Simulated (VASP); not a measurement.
# Hf2Cl5 (P4mm) in VASP: single point with PBE

Aim: the single point of Hf2Cl5 with PBE.

Everything below comes from runs of VASP 6.6.1. Logs are shortened: lines on timing, memory, paths and dates and some standing lists are left out, and cuts for length are marked.

## Step 1: The cell of the first run

It takes space group P4mm (No. 99, tetragonal). The conventional cell has a = 6.288 Å, b = 6.288 Å, c = 5.305 Å, α = 90.00°, β = 90.00°, γ = 90.00°. Hf (site symmetry 2mm) has 6 Cl at 2.47 to 3.43 Å within 3.5 Å. Cl (site symmetry m) has 2 Hf at 2.47 Å and 5 Cl at 3.05 to 3.36 Å within 3.4 Å. Within 4.4 Å of Cl (site symmetry 4mm) lie 8 Cl at 3.36 to 3.66 Å and 4 Hf at 3.43 Å.

The cell was generated, and may not be a known phase.

## Step 2: Single point, PBE

Input file INCAR:

```
SYSTEM = Hf2Cl5
PREC = Accurate ; ENCUT = 500
EDIFF = 1E-6 ; ISMEAR = 0
SIGMA = 0.2 ; LREAL = .FALSE.
LASPH = .TRUE. ; NELM = 120
ALGO = Normal ; ISIF = 2
LWAVE = .FALSE. ; LCHARG = .FALSE.
GGA = PE ; NBANDS = 36
GGA_COMPAT = .FALSE.
```

Input file KPOINTS:

```
Automatic mesh
0
G
  3 3 3
  0 0 0
```

Input file POSCAR:

```
Hf2Cl5
1.0
    6.2878485108      0.0000000000      0.0000000000
    0.0000000000      6.2878485108      0.0000000000
    0.0000000000      0.0000000000      5.3052445374
Hf Cl
2 5
Direct
    0.5000000000      0.0000000000      0.2794111127
    0.0000000000      0.5000000000      0.2794111127
    0.2578607346      0.2578607346      0.4832652496
    0.7421392654      0.7421392654      0.4832652496
    0.7421392654      0.2578607346      0.4832652496
    0.2578607346      0.7421392654      0.4832652496
    0.0000000000      0.0000000000      1.0211403061
```

Potentials or basis: VASP PAW PBE potentials, release 64 (Hf_pv, Cl).

On the command line:

```console
> cat potpaw_PBE.64/Hf_pv/POTCAR potpaw_PBE.64/Cl/POTCAR > POTCAR
> mpirun -np 1 vasp_std > vasp.out
```

OUTCAR:

```text
SYSTEM = Hf2Cl5
   PREC = Accurate
   ENCUT = 500
   EDIFF = 1E-6
   ISMEAR = 0
   LREAL = .FALSE.
   LASPH = .TRUE.
   NELM = 120
   ISIF = 2
   GGA = PE

 ion  position               nearest neighbor table
   1  0.500  0.000  0.279-   3 2.47   4 2.47   5 2.47   6 2.47
   2  0.000  0.500  0.279-   3 2.47   4 2.47   5 2.47   6 2.47
   3  0.258  0.258  0.483-   1 2.47   2 2.47
   4  0.742  0.742  0.483-   1 2.47   2 2.47
   5  0.742  0.258  0.483-   1 2.47   2 2.47
   6  0.258  0.742  0.483-   1 2.47   2 2.47
   7  0.000  0.000  0.021-

  LATTYP: Found a simple tetragonal cell.
 ALAT       =     6.2878485108
 C/A-ratio  =     0.8437297000

  Lattice vectors:

 A1 = (   6.2878485108,   0.0000000000,   0.0000000000)
 A2 = (   0.0000000000,   6.2878485108,   0.0000000000)
 A3 = (   0.0000000000,   0.0000000000,   5.3052445374)

Analysis of symmetry for initial positions (statically):
=====================================================================
 Subroutine PRICEL returns:
 Original cell was already a primitive cell.

 Routine SETGRP: Setting up the symmetry group for a
 simple tetragonal supercell.

 Subroutine GETGRP returns: Found  8 space group operations
 (whereof  8 operations were pure point group operations)
 out of a pool of 16 trial point group operations.

The static configuration has the point symmetry C_4v.

Analysis of symmetry for dynamics (positions and initial velocities):
=====================================================================
 Subroutine PRICEL returns:
 Original cell was already a primitive cell.

 Routine SETGRP: Setting up the symmetry group for a
 simple tetragonal supercell.

 Subroutine GETGRP returns: Found  8 space group operations
 (whereof  8 operations were pure point group operations)
 out of a pool of 16 trial point group operations.

The dynamic configuration has the point symmetry C_4v.

 Subroutine INISYM returns: Found  8 space group operations
 (whereof  8 operations are pure point group operations),
 and found     1 'primitive' translations

----------------------------------------------------------------------------------------

                                     Primitive cell

  volume of cell :     209.7537

  direct lattice vectors                    reciprocal lattice vectors
[... 80 lines left out ...]
   EDIFFG = 0.1E-04   stopping-criterion for IOM
   NSW    =      0    number of steps for IOM
   IBRION =     -1    ionic relax: 0-MD 1-quasi-New 2-CG
   NFREE  =      0    steps in history (QN), initial steepest desc. (CG)
   ISIF   =      2    stress and relaxation
   ISYM   =      2    0-nonsym 1-usesym 2-fastsym
   POTIM  = 0.5000    time-step for ionic-motion
   TEBEG  =    0.0;   TEEND  =   0.0 temperature during run
   PSTRESS=    0.0 pullay stress
   NELECT =      55.0000    total number of electrons
   NUPDOWN=      -1.0000    fix difference up-down
   EMIN   =  10.00;   EMAX   =-10.00  energy-range for DOS
   EFERMI =   0.00;   METHOD = LEGACY
   ISMEAR =     0;   SIGMA  =   0.20  broadening in eV -4-tet -1-fermi 0-gaus
   EFERMI_NEDOS =   21; number of points for ismear=-14 and -15
   IALGO  =     38    algorithm
   IMIX   =      4    mixing-type and parameters
     AMIX     =   0.40;   BMIX     =  1.00
     AMIX_MAG =   1.60;   BMIX_MAG =  1.00
  volume/ion in A,a.u.               =      29.96       202.21
  Fermi-wavevector in a.u.,A,eV,Ry     =   1.047834  1.980119 14.938604  1.097956
  Thomas-Fermi vector in A             =   2.182731
   LORBIT       =      0    0 simple, 1 ext, 2 COOP (PROOUT), +10 PAW based schemes
   GGA     = PE    functional components
   LHFCALC =     F    Hartree Fock is set to
   AEXX    =    0.0000 exact exchange contribution
   IVDW    =     0    specifies the selected vdW correction
   LEPSILON=     F    determine dielectric tensor
   LRPA    =     F    only Hartree local field effects (RPA)
 non-spin polarized calculation
 Gauss-broadening in eV      SIGMA  =   0.20
  energy-cutoff  :      500.00
  volume of cell :      209.75
 maximum number of plane-waves:      5351
 NGX is ok and might be reduce to    48

 number of electron      54.9999999 magnetization

 Free energy of the ion-electron system (eV)
  ---------------------------------------------------
  ext. energy  EPLUGINS =         0.00000000
  ---------------------------------------------------
  free energy    TOTEN  =       -34.20728019 eV

  energy without entropy =      -34.03788857  energy(sigma->0) =      -34.12258438

 E-fermi :   2.8925     XC(G=0):  -8.1109

 val. band max:        2.8867759166   @ k =   0.0000   0.0000   0.3333
 cond. band min:       2.8956088782   @ k =   0.3333   0.0000   0.3333
 fundamental gap:      0.0088329616
 Fermi energy:         2.8924895766

 k-point     1 :       0.0000    0.0000    0.0000
  band No.  band energies     occupation
      1     -30.1320      2.00000
      2     -30.1320      2.00000
      3     -30.0972      2.00000
      4     -30.0972      2.00000
      5     -29.8542      2.00000
      6     -29.8466      2.00000
[... 223 lines left out ...]
     35       4.8067      0.00000
     36       5.1323      0.00000

------------------------ aborting loop because EDIFF is reached ----------------------------------------

  FORCE on cell =-STRESS in cart. coord.  units (eV):
  Direction    XX          YY          ZZ          XY          YZ          ZX
  --------------------------------------------------------------------------------------
  -------------------------------------------------------------------------------------
  Total        0.2961406      0.2961406     -0.4392506      0.0000000     -0.0000000      0.0000000
  in kB        2.2620332      2.2620332     -3.3551611      0.0000000     -0.0000000      0.0000000
  external PRESSURE =       0.3896351 kB  Pullay stress =       0.0000000 kB

 VOLUME and BASIS-vectors are now :
 -----------------------------------------------------------------------------
  energy-cutoff  :      500.00
  volume of cell :      209.75
      direct lattice vectors                 reciprocal lattice vectors
     6.287848511  0.000000000  0.000000000     0.159036910  0.000000000  0.000000000
     0.000000000  6.287848511  0.000000000     0.000000000  0.159036910  0.000000000
     0.000000000  0.000000000  5.305244537     0.000000000  0.000000000  0.188492725

 POSITION                                       TOTAL-FORCE (eV/Angst)
 -----------------------------------------------------------------------------------
      3.14392      0.00000      1.48234         0.000000     -0.000000      0.080801
      0.00000      3.14392      1.48234        -0.000000     -0.000000      0.080801
      1.62139      1.62139      2.56384        -0.015620     -0.015620     -0.039352
      4.66646      4.66646      2.56384         0.015620      0.015620     -0.039352
      4.66646      1.62139      2.56384         0.015620     -0.015620     -0.039352
      1.62139      4.66646      2.56384        -0.015620      0.015620     -0.039352
      0.00000      0.00000      0.11215         0.000000      0.000000     -0.004194
 -----------------------------------------------------------------------------------
    total drift:                               -0.000000      0.000000     -0.000469

  FREE ENERGIE OF THE ION-ELECTRON SYSTEM (eV)
  ---------------------------------------------------
  free  energy   TOTEN  =       -34.2072801855 eV

  energy  without entropy=      -34.0378885696  energy(sigma->0) =      -34.12258438
```

OSZICAR:

```text
N       E                     dE             d eps       ncg     rms          rms(c)
DAV:   1     0.364825875214E+03    0.36483E+03   -0.25221E+04   440   0.127E+03
DAV:   2    -0.451654848693E+01   -0.36934E+03   -0.36116E+03   564   0.296E+02
DAV:   3    -0.365812483634E+02   -0.32065E+02   -0.31708E+02   504   0.775E+01
DAV:   4    -0.373910050590E+02   -0.80976E+00   -0.80011E+00   568   0.135E+01
DAV:   5    -0.374122644557E+02   -0.21259E-01   -0.21210E-01   528   0.218E+00    0.436E+01
DAV:   6    -0.343608228174E+02    0.30514E+01   -0.76727E+00   476   0.990E+00    0.296E+01
DAV:   7    -0.342903066748E+02    0.70516E-01   -0.23349E+00   560   0.582E+00    0.823E+00
DAV:   8    -0.342137629689E+02    0.76544E-01   -0.66380E-01   480   0.307E+00    0.970E-01
DAV:   9    -0.342067047816E+02    0.70582E-02   -0.58177E-02   552   0.105E+00    0.390E-01
DAV:  10    -0.342069554169E+02   -0.25064E-03   -0.33401E-03   548   0.246E-01    0.234E-01
DAV:  11    -0.342071748185E+02   -0.21940E-03   -0.57014E-04   568   0.105E-01    0.572E-02
DAV:  12    -0.342072381790E+02   -0.63361E-04   -0.10128E-04   564   0.398E-02    0.241E-02
DAV:  13    -0.342072707124E+02   -0.32533E-04   -0.46633E-05   488   0.270E-02    0.790E-03
DAV:  14    -0.342072779890E+02   -0.72766E-05   -0.12129E-05   476   0.108E-02    0.863E-03
DAV:  15    -0.342072799681E+02   -0.19791E-05   -0.32924E-06   400   0.540E-03    0.239E-03
DAV:  16    -0.342072801855E+02   -0.21744E-06   -0.43900E-07   344   0.215E-03
   1 F= -.34207280E+02 E0= -.34122584E+02  d E =-.169392E+00
```

Wall time 31 s (1 thread of Intel Xeon 8481C, shared host); peak memory 0.29 GiB.

What came out:

```yaml
Free_energy: -34.2073 eV
Pressure: 0.0 GPa
Largest_force: 0.081 eV/Å
Band_gap_on_the_k_mesh: zero (an odd number of electrons rules out a gap without spin polarisation)
```

Forces in eV/Å, atoms in the order of the input:
```
Hf   0.000  0.000  0.081
Hf   0.000  0.000  0.081
Cl  -0.016 -0.016 -0.039
Cl   0.016  0.016 -0.039
Cl   0.016 -0.016 -0.039
Cl  -0.016  0.016 -0.039
Cl   0.000  0.000 -0.004
```

Caveat: the k points lie up to 0.39 Å⁻¹ apart, too coarse for converged energies and pressures of a metal; spin-orbit coupling is left out, which moves the levels of the heavy elements; this functional lacks dispersion, which binds layers or chains, so the pressure and a relaxed spacing across them are unreliable; an odd number of electrons without spin polarisation forces a metal; a magnetic or distorted state may lie lower.
